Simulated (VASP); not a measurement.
A run of VASP 6.6.1 is set up as follows.

The input INCAR:

```
  PREC = Accurate
  ENCUT = 520
  EDIFF = 1E-8
  ISMEAR = 0
  SIGMA = 0.01
  LREAL = F
  LASPH = T
  NELM = 60
  ALGO = Normal
  ISIF = 2
  LWAVE = F
  LCHARG = F
  NBANDS = 35
  IBRION = 8
  NSW = 1
  LEPSILON = T
  KPAR = 4
```

Contents of KPOINTS:

```
Automatic mesh
0
Gamma
  6 6 6
```

File POSCAR:

```
Al2O3
1.0
    2.3788962612      1.3734563968      4.3307367652
   -2.3788962612      1.3734563968      4.3307367652
    0.0000000000     -2.7469127936      4.3307367652
Al O
4 6
Direct
    0.3519790028      0.3519790028      0.3519790028
    0.1480209972      0.1480209972      0.1480209972
    0.6480209972      0.6480209972      0.6480209972
    0.8519790028      0.8519790028      0.8519790028
    0.5556391857      0.9443608143      0.2500000000
    0.2500000000      0.5556391857      0.9443608143
    0.9443608143      0.2500000000      0.5556391857
    0.4443608143      0.0556391857      0.7500000000
    0.7500000000      0.4443608143      0.0556391857
    0.0556391857      0.7500000000      0.4443608143
```

Potentials or basis: VASP PAW LDA potentials, release 64 (Al, O).

Run with:

```bash
$ cat potpaw_LDA.64/Al/POTCAR potpaw_LDA.64/O/POTCAR > POTCAR
$ mpirun -np 4 vasp_std > vasp.out
```

Problem. What does it give for the electronic dielectric tensor (diagonal)?

Solution. 3.25, 3.25, 3.21.

Problem. Predict the Born charges (mean of the diagonal).

Solution. Al +2.94; O -1.96 e.

Problem. Estimate the highest phonon frequency at Γ, LO-TO splitting left out.

Solution. 735 cm⁻¹.

Born effective charge tensors (e):
atom 1, Al
```
 2.95 -0.03  0.00
 0.03  2.95  0.00
 0.00  0.00  2.92
```
atom 2, Al
```
 2.95  0.03  0.00
-0.03  2.95  0.00
 0.00  0.00  2.92
```
atom 3, Al
```
 2.95 -0.03  0.00
 0.03  2.95  0.00
 0.00  0.00  2.92
```
atom 4, Al
```
 2.95  0.03  0.00
-0.03  2.95  0.00
 0.00  0.00  2.92
```
atom 5, O
```
-2.07  0.00  0.00
 0.00 -1.87  0.25
 0.00  0.34 -1.95
```
atom 6, O
```
-1.92  0.09 -0.22
 0.09 -2.02 -0.13
-0.30 -0.17 -1.95
```
atom 7, O
```
-1.92 -0.09  0.22
-0.09 -2.02 -0.13
 0.30 -0.17 -1.95
```
atom 8, O
```
-2.07  0.00  0.00
 0.00 -1.87  0.25
 0.00  0.34 -1.95
```
atom 9, O
```
-1.92  0.09 -0.22
 0.09 -2.02 -0.13
-0.30 -0.17 -1.95
```
atom 10, O
```
-1.92 -0.09  0.22
-0.09 -2.02 -0.13
 0.30 -0.17 -1.95
```

Caveat: the cell stands under pressure or tension, which shifts response properties.

Run time: the LDA phonon run behind this took 15 min (wall time) on 4 MPI ranks of Intel Xeon Platinum 8375C (Ice Lake). The host was shared, so the time is rough.
